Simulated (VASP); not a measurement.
A run of VASP 6.6.1 is set up as follows.

The input INCAR:

```
  PREC = Accurate
  ENCUT = 500
  EDIFF = 1E-8
  ISMEAR = 0
  SIGMA = 0.01
  LREAL = False
  LASPH = True
  NELM = 120
  ALGO = Normal
  ISIF = 3
  LWAVE = False
  LCHARG = True
  GGA = PE
  NBANDS = 22
  IBRION = 6
  NFREE = 2
  POTIM = 0.015
  NSW = 1
  GGA_COMPAT = False
```

The input KPOINTS:

```
regular mesh
0
Gamma
  6 6 4
```

POSCAR

```
Cl
1.0
    3.1450000000     -2.2500000000      0.0000000000
    3.1450000000      2.2500000000      0.0000000000
    0.0000000000      0.0000000000      8.2100000000
Cl
4
Direct
    0.8700000000      0.1300000000      0.1000000000
    0.6300000000      0.3700000000      0.6000000000
    0.3700000000      0.6300000000      0.4000000000
    0.1300000000      0.8700000000      0.9000000000
```

Potentials or basis: VASP PAW PBE potentials, release 64 (Cl).

Command:

```sh
$ cat potpaw_PBE.64/Cl/POTCAR > POTCAR
$ mpirun -np 1 vasp_std > vasp.out
```

Q: Estimate the Voigt bulk modulus.

A: 6 GPa.

Q: Estimate the highest phonon frequency at Γ.

A: 487 cm⁻¹.

Q: Estimate the most unstable mode.

A: 24i cm⁻¹.

Clamped-ion elastic tensor (GPa):
```
13  4  2  0  0  0
 4 32 47  0  0  0
 2 47 98  0  0  0
 0  0  0 48  0  0
 0  0  0  0  5  0
 0  0  0  0  0  4
```

Pressure term: the pressures along x, y and z are 1.2, 0.06 and −0.45 GPa, from the first "in kB" line of OUTCAR. By the convention of its IBRION = 6 tables, VASP leaves the pressure out of the nine constants of the upper-left block (C11, C12, …, C33). The slopes of stress against strain, which give the moduli and decide stability, include it. So each of those nine had the mean of the pressures along its two axes added, and the others, such as C44, are unchanged. For a stress that isn't hydrostatic this is approximate, and the constants may still be off by about 1.6 GPa. That makes C11 13 GPa in place of 12.

Caveat: some modes are imaginary; this functional lacks dispersion, which holds the molecules together, so the pressure and a relaxed volume are unreliable.

The PBE elastic-constant run behind this (4 atoms in its input) took 24 min on one MPI rank of Intel Xeon Platinum 8259CL (Skylake/Cascade Lake). The host was shared with other jobs, which can slow a run.
